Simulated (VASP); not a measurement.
Here is a VASP 6.6.1 calculation.

The input INCAR:

```
SYSTEM = Sr3Mg
  PREC = Accurate
  ENCUT = 600
  EDIFF = 1E-6
  ISMEAR = -1
  SIGMA = 0.1
  LREAL = .False.
  LASPH = .True.
  NELM = 120
  ALGO = Normal
  ISIF = 2
  LWAVE = .False.
  LCHARG = .False.
  GGA = PS
  NBANDS = 24
  GGA_COMPAT = .False.
```

Contents of KPOINTS:

```
Automatic mesh
0
Gamma
  4 4 1
  0 0 0
```

The input POSCAR:

```
Sr3Mg
1.0
    4.2078400000      0.0000000000      0.0000000000
   -2.1039200000      3.6440900000      0.0000000000
    0.0000000000      0.0000000000     12.3733500000
Sr Mg
3 1
Direct
    0.6666666667      0.3333333333      0.0000000000
    0.0000000000      0.0000000000      0.2847300000
    0.0000000000      0.0000000000      0.7152700000
    0.6666666667      0.3333333333      0.5000000000
```

Potentials or basis: VASP PAW PBE potentials, release 64 (Sr_sv, Mg).

The run is started by

```sh
$ cat potpaw_PBE.64/Sr_sv/POTCAR potpaw_PBE.64/Mg/POTCAR > POTCAR
$ mpirun -np 1 vasp_std > vasp.out
```

**Question.** Estimate the pressure.

**Answer.** -0.5 GPa.

**Question.** Predict the largest force.

**Answer.** 0.050 eV/Å.

Stress tensor (GPa, compression positive):
```
-0.24  0.00  0.00
 0.00 -0.24  0.00
 0.00  0.00 -1.00
```

Caveat: the k points lie up to 0.51 Å⁻¹ apart; the PAW data sets were made with another functional, which shifts forces and pressure a little.

Timing: the PBEsol single point behind this (4 atoms in its input) needed 31 s of wall time on one MPI rank of Intel Xeon (Emerald Rapids). The host was shared with other jobs.
